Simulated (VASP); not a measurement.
# Te2H4BrN2F9 (P1) in VASP: single point with PBE

Aim: the single point of Te2H4BrN2F9 with PBE.

Program: VASP 6.6.1. These are calculated values, not measurements. Logs are shortened: lines on timing, memory, paths and dates and some standing lists are left out, and cuts for length are marked.

## Step 1: The cell of the first run

The typed cell holds 18 atoms: a = 5.163 Å, b = 9.083 Å, c = 5.262 Å, α = 90.00°, β = 112.22°, γ = 90.00°.

## Step 2: Single point, PBE

Input file INCAR:

```
SYSTEM = Te2H4BrN2F9
  ALGO = Normal
  EDIFF = 1E-6
  ENCUT = 520
  GGA = PE
  ISIF = 2
  ISMEAR = -1
  LASPH = .TRUE.
  LCHARG = .FALSE.
  LREAL = Auto
  LWAVE = .FALSE.
  NBANDS = 63
  NELM = 80
  PREC = Accurate
  SIGMA = 0.02
```

Input file KPOINTS:

```
k-points
0
G
  5 3 5
  0 0 0
```

Input file POSCAR:

```
Te2H4BrN2F9
1.0
    5.1630000000      0.0000000000      0.0000000000
    0.0000000000      9.0830000000      0.0000000000
   -1.9901537784      0.0000000000      4.8711325108
Te H N F Br
2 4 2 9 1
Direct
    0.4823834551      0.8311622659      0.7256021296
    0.5168251901      0.3600576774      0.2675523698
    0.0273001355      0.7100232774      0.4743713343
    0.9794474745      0.2641356165      0.5704410962
    0.2097615704      0.7215748737      0.2720213747
    0.7372131793      0.2059365870      0.6849713871
    0.2209254809      0.6951468923      0.4657376687
    0.7832630749      0.2182923995      0.5122034521
    0.7088947619      0.6739755762      0.9310638309
    0.2857225968      0.2091160037      0.0521625766
    0.6998549736      0.8353503136      0.5018063336
    0.2909067596      0.3598996124      0.4801067301
    0.2580141647      0.4881252077      0.0217761060
    0.2654858038      0.8171543760      0.9498170344
    0.7170214702      0.3605325067      0.0328985600
    0.2903990783      0.0100041474      0.5565482634
    0.7142034644      0.5294797782      0.4451051239
    0.8123773659      0.9992328883      1.0558146285
```

Potentials or basis: VASP PAW PBE potentials, release 64 (Te, H, N, F, Br).

Command:

```
$ cat potpaw_PBE.64/Te/POTCAR potpaw_PBE.64/H/POTCAR potpaw_PBE.64/N/POTCAR potpaw_PBE.64/F/POTCAR potpaw_PBE.64/Br/POTCAR > POTCAR
$ mpirun -np 1 vasp_std > vasp.out
```

OUTCAR:

```text
SYSTEM = Te2H4BrN2F9
   EDIFF = 1E-6
   ENCUT = 520
   GGA = PE
   ISIF = 2
   ISMEAR = -1
   LASPH = .TRUE.
   LREAL = Auto
   NELM = 80
   PREC = Accurate

 ion  position               nearest neighbor table
   1  0.482  0.831  0.726-   9 1.90  11 1.91  14 1.91  16 1.94   7 1.96  18 2.45
   2  0.517  0.360  0.268-  13 1.87  15 1.89  17 1.89  10 1.89  12 1.90   8 1.97
   3  0.027  0.710  0.474-   7 1.03
   4  0.979  0.264  0.570-   8 1.03
   5  0.210  0.722  0.272-   7 1.03
   6  0.737  0.206  0.685-   8 1.03
   7  0.221  0.695  0.466-   3 1.03   5 1.03   1 1.96
   8  0.783  0.218  0.512-   4 1.03   6 1.03   2 1.97
   9  0.709  0.674  0.931-   1 1.90
  10  0.286  0.209  0.052-   2 1.89
  11  0.700  0.835  0.502-   1 1.91
  12  0.291  0.360  0.480-   2 1.90
  13  0.258  0.488  0.022-   2 1.87
  14  0.265  0.817  0.950-   1 1.91
  15  0.717  0.361  0.033-   2 1.89
  16  0.290  0.010  0.557-   1 1.94
  17  0.714  0.529  0.445-   2 1.89
  18  0.812  0.999  0.056-   1 2.45

  LATTYP: Found a simple monoclinic cell.
 ALAT       =     5.1630000000
 B/A-ratio  =     1.7592484989
 C/A-ratio  =     1.0191748983
 COS(beta)  =    -0.3782124246

  Lattice vectors:

 A1 = (   5.1630000000,   0.0000000000,   0.0000000000)
 A2 = (   0.0000000000,   9.0830000000,   0.0000000000)
 A3 = (  -1.9901537784,   0.0000000000,   4.8711325108)

Analysis of symmetry for initial positions (statically):
=====================================================================
 Subroutine PRICEL returns:
 Original cell was already a primitive cell.

 Routine SETGRP: Setting up the symmetry group for a
 simple monoclinic supercell.

 Subroutine GETGRP returns: Found  1 space group operations
 (whereof  1 operations were pure point group operations)
 out of a pool of  4 trial point group operations.

The static configuration has the point symmetry C_1 .

Analysis of symmetry for dynamics (positions and initial velocities):
=====================================================================
 Subroutine PRICEL returns:
 Original cell was already a primitive cell.

 Routine SETGRP: Setting up the symmetry group for a
 simple monoclinic supercell.

 Subroutine GETGRP returns: Found  1 space group operations
 (whereof  1 operations were pure point group operations)
 out of a pool of  4 trial point group operations.

The dynamic configuration has the point symmetry C_1 .

 Subroutine INISYM returns: Found  1 space group operations
[... 133 lines left out ...]
   IBRION =     -1    ionic relax: 0-MD 1-quasi-New 2-CG
   NFREE  =      0    steps in history (QN), initial steepest desc. (CG)
   ISIF   =      2    stress and relaxation
   ISYM   =      2    0-nonsym 1-usesym 2-fastsym
   POTIM  = 0.5000    time-step for ionic-motion
   TEBEG  =    0.0;   TEEND  =   0.0 temperature during run
   PSTRESS=    0.0 pullay stress
   NELECT =      96.0000    total number of electrons
   NUPDOWN=      -1.0000    fix difference up-down
   EMIN   =  10.00;   EMAX   =-10.00  energy-range for DOS
   EFERMI =   0.00;   METHOD = LEGACY
   ISMEAR =    -1;   SIGMA  =   0.02  broadening in eV -4-tet -1-fermi 0-gaus
   EFERMI_NEDOS =   21; number of points for ismear=-14 and -15
   IALGO  =     38    algorithm
   IMIX   =      4    mixing-type and parameters
     AMIX     =   0.40;   BMIX     =  1.00
     AMIX_MAG =   1.60;   BMIX_MAG =  1.00
  volume/ion in A,a.u.               =      12.69        85.64
  Fermi-wavevector in a.u.,A,eV,Ry     =   1.226247  2.317272 20.458846  1.503683
  Thomas-Fermi vector in A             =   2.361255
   LORBIT       =      0    0 simple, 1 ext, 2 COOP (PROOUT), +10 PAW based schemes
   GGA     = PE    functional components
   LHFCALC =     F    Hartree Fock is set to
   AEXX    =    0.0000 exact exchange contribution
   IVDW    =     0    specifies the selected vdW correction
   LEPSILON=     F    determine dielectric tensor
   LRPA    =     F    only Hartree local field effects (RPA)
 non-spin polarized calculation
  energy-cutoff  :      520.00
  volume of cell :      228.43
 maximum number of plane-waves:      6175
 NGX is ok and might be reduce to    40

 number of electron      96.0000011 magnetization

 Free energy of the ion-electron system (eV)
  ---------------------------------------------------
  ext. energy  EPLUGINS =         0.00000000
  ---------------------------------------------------
  free energy    TOTEN  =       -76.49341309 eV

  energy without entropy =      -76.49341309  energy(sigma->0) =      -76.49341309

 E-fermi :   0.6877     XC(G=0):  -8.8907

 val. band max:        0.1903986331   @ k =   0.4000   0.3333   0.4000
 cond. band min:       2.2617871056   @ k =   0.0000   0.0000   0.0000
 fundamental gap:      2.0713884725
 Fermi energy:         0.6876970744

 k-point     1 :       0.0000    0.0000    0.0000
  band No.  band energies     occupation
      1     -23.7992      2.00000
      2     -22.9288      2.00000
      3     -22.6722      2.00000
      4     -22.6312      2.00000
      5     -22.3206      2.00000
      6     -22.2802      2.00000
[... 1501 lines left out ...]
     59      10.5687      0.00000
     60      10.8205      0.00000

 [... further k-points ...]

 [bands above 60 left out]

------------------------ aborting loop because EDIFF is reached ----------------------------------------

  FORCE on cell =-STRESS in cart. coord.  units (eV):
  Direction    XX          YY          ZZ          XY          YZ          ZX
  --------------------------------------------------------------------------------------
  -------------------------------------------------------------------------------------
  Total        4.6626268      4.7283485      5.1690351     -0.2399892      0.3416151      0.1602520
  in kB       32.7024170     33.1633717     36.2542292     -1.6832202      2.3959972      1.1239650
  external PRESSURE =      34.0400060 kB  Pullay stress =       0.0000000 kB

 VOLUME and BASIS-vectors are now :
 -----------------------------------------------------------------------------
  energy-cutoff  :      520.00
  volume of cell :      228.43
      direct lattice vectors                 reciprocal lattice vectors
     5.163000000  0.000000000  0.000000000     0.193685842  0.000000000  0.079132442
     0.000000000  9.083000000  0.000000000     0.000000000  0.110095783  0.000000000
    -1.990153778  0.000000000  4.871132511     0.000000000  0.000000000  0.205291069

 POSITION                                       TOTAL-FORCE (eV/Angst)
 -----------------------------------------------------------------------------------
      1.04649      7.54945      3.53450        -0.000189      0.013589      0.002626
      2.13590      3.27040      1.30328         0.021997     -0.037176      0.059741
     -0.80312      6.44914      2.31073        -0.005930     -0.012875      0.015710
      3.92162      2.39914      2.77869         0.000317     -0.009231     -0.017991
      0.54163      6.55406      1.32505         0.017725     -0.008747     -0.004286
      2.44303      1.87052      3.33659        -0.004024     -0.009700     -0.019875
[... 10 lines left out ...]
      2.80160      4.80926      2.16817         0.014793      0.042221      0.011020
      4.08322      9.07603      0.27188        -0.003651     -0.000805      0.007089
 -----------------------------------------------------------------------------------
    total drift:                               -0.001250      0.001769     -0.000861

  FREE ENERGIE OF THE ION-ELECTRON SYSTEM (eV)
  ---------------------------------------------------
  free  energy   TOTEN  =       -76.4934130863 eV

  energy  without entropy=      -76.4934130863  energy(sigma->0) =      -76.49341309
```

OSZICAR:

```text
N       E                     dE             d eps       ncg     rms          rms(c)
DAV:   1     0.670611713094E+03    0.67061E+03   -0.51043E+04  4788   0.141E+03
DAV:   2    -0.418430369297E+02   -0.71245E+03   -0.69605E+03  5917   0.334E+02
DAV:   3    -0.880127120092E+02   -0.46170E+02   -0.45774E+02  5624   0.892E+01
DAV:   4    -0.885661124652E+02   -0.55340E+00   -0.55199E+00  5624   0.109E+01
DAV:   5    -0.885738519403E+02   -0.77395E-02   -0.77377E-02  5569   0.123E+00    0.313E+01
DAV:   6    -0.766496078804E+02    0.11924E+02   -0.32275E+01  5589   0.260E+01    0.195E+01
DAV:   7    -0.765805395124E+02    0.69068E-01   -0.34497E+00  5408   0.742E+00    0.821E+00
DAV:   8    -0.764994563450E+02    0.81083E-01   -0.22894E-01  5730   0.240E+00    0.350E+00
DAV:   9    -0.764917877766E+02    0.76686E-02   -0.52250E-02  5624   0.154E+00    0.103E+00
DAV:  10    -0.764935932768E+02   -0.18055E-02   -0.11034E-02  5616   0.489E-01    0.447E-01
DAV:  11    -0.764933956122E+02    0.19766E-03   -0.24659E-03  5610   0.327E-01    0.160E-01
DAV:  12    -0.764933884498E+02    0.71624E-05   -0.39904E-04  5368   0.147E-01    0.640E-02
DAV:  13    -0.764934088075E+02   -0.20358E-04   -0.10627E-04  5673   0.586E-02    0.220E-02
DAV:  14    -0.764934131419E+02   -0.43345E-05   -0.26450E-05  6184   0.478E-02    0.920E-03
DAV:  15    -0.764934130863E+02    0.55597E-07   -0.59831E-06  5672   0.177E-02
   1 F= -.76493413E+02 E0= -.76493413E+02  d E =-.311188E-11
```

stdout:

```text
POSCAR found type information on POSCAR TeH N F Br
 POSCAR found :  5 types and      18 ions
 scaLAPACK will be used
 LDA part: xc-table for (Slater+PW92), standard interpolation
 POSCAR, INCAR and KPOINTS ok, starting setup
 FFT: planning ... GRIDC
 FFT: planning ... GRID_SOFT
 FFT: planning ... GRID
 WAVECAR not read
 entering main loop
```

Wall time 17 min (1 thread of Intel Xeon 6975P-C, shared host); peak memory 0.55 GiB.

What came out:

```yaml
Free_energy: -76.4934 eV
Pressure: 3.4 GPa
Largest_force: 0.074 eV/Å
Band_gap_on_the_k_mesh: 2.07 eV (least direct gap 2.12 eV)
```

Forces on the atoms (eV/Å):
```
Te   0.000  0.014  0.003
Te   0.022 -0.037  0.060
H   -0.006 -0.013  0.016
H    0.000 -0.009 -0.018
H    0.018 -0.009 -0.004
H   -0.004 -0.010 -0.020
N   -0.018  0.020 -0.024
N    0.012  0.013  0.046
F    0.017 -0.025  0.025
F   -0.021 -0.029 -0.030
F    0.025 -0.001 -0.020
F   -0.031 -0.006  0.014
F   -0.027  0.035 -0.040
F   -0.019 -0.002  0.019
F    0.030 -0.008 -0.033
F   -0.008  0.026 -0.013
F    0.015  0.042  0.011
Br  -0.004 -0.001  0.007
```

Caveat: the cell stands under pressure; spin-orbit coupling is left out, which moves the levels of the heavy elements.
